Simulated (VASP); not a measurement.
Set up this calculation in VASP 6.6.1, as the native input.

| Property | Result |
| --- | --- |
| Task | single point |
| Functional | PBE |
| Potentials or basis | VASP PAW PBE potentials, release 64 (Lu, Sc_sv) |
| Cutoff | 600 eV |
| k mesh | 6 × 6 × 4 |
| Occupations | gaussian, width 0.1 eV |
| Spin | no spin polarisation |
| Dipole correction | no |
| Further INCAR settings | ALGO = Normal; EDIFF = 1e-06; NBANDS = 25 |

The structure of LuSc lies in POSCAR:

```
LuSc
1.0
    3.4169504321      0.0000000000      0.0000000000
   -1.7084752160      2.9591658776      0.0000000000
    0.0000000000      0.0000000000      5.3030831778
Lu Sc
1 1
Direct
    0.6666666667      0.3333333333      0.0000000000
    0.0000000000      0.0000000000      0.5000000000
```

The cell was generated, and may not be a known phase.

The input as run:

INCAR

```
ALGO     = Normal         # electronic algorithm
EDIFF    = 1E-6           # SCF threshold, eV
ENCUT    = 600            # plane-wave cutoff, eV
GGA      = PE             # functional
GGA_COMPAT= F            
ISIF     = 2              # what is computed and relaxed
ISMEAR   = 0              # smearing method
LASPH    = T              # aspherical terms in the spheres
LCHARG   = F              # write CHGCAR
LREAL    = F              # projectors in reciprocal space
LWAVE    = F              # write WAVECAR
NBANDS   = 25             # bands
NELM     = 120            # most SCF steps
PREC     = Accurate       # precision mode
SIGMA    = 0.1            # smearing width, eV
```

KPOINTS

```
k-points
0
Gamma
  6 6 4
```

Potentials or basis: VASP PAW PBE potentials, release 64 (Lu, Sc_sv).

Command:

```bash
$ cat potpaw_PBE.64/Lu/POTCAR potpaw_PBE.64/Sc_sv/POTCAR > POTCAR
$ mpirun -np 1 vasp_std > vasp.out
```

It gave:

```
Pressure               : 0.2 GPa
Band gap on the k mesh : zero (bands 18 and 19 overlap by 1.50 eV)
```

Caveat: spin-orbit coupling is left out, which moves the levels of the heavy elements.

Run time: 41 s on 1 thread of Intel Xeon 8481C, on a shared host, peak memory 0.2 GiB.
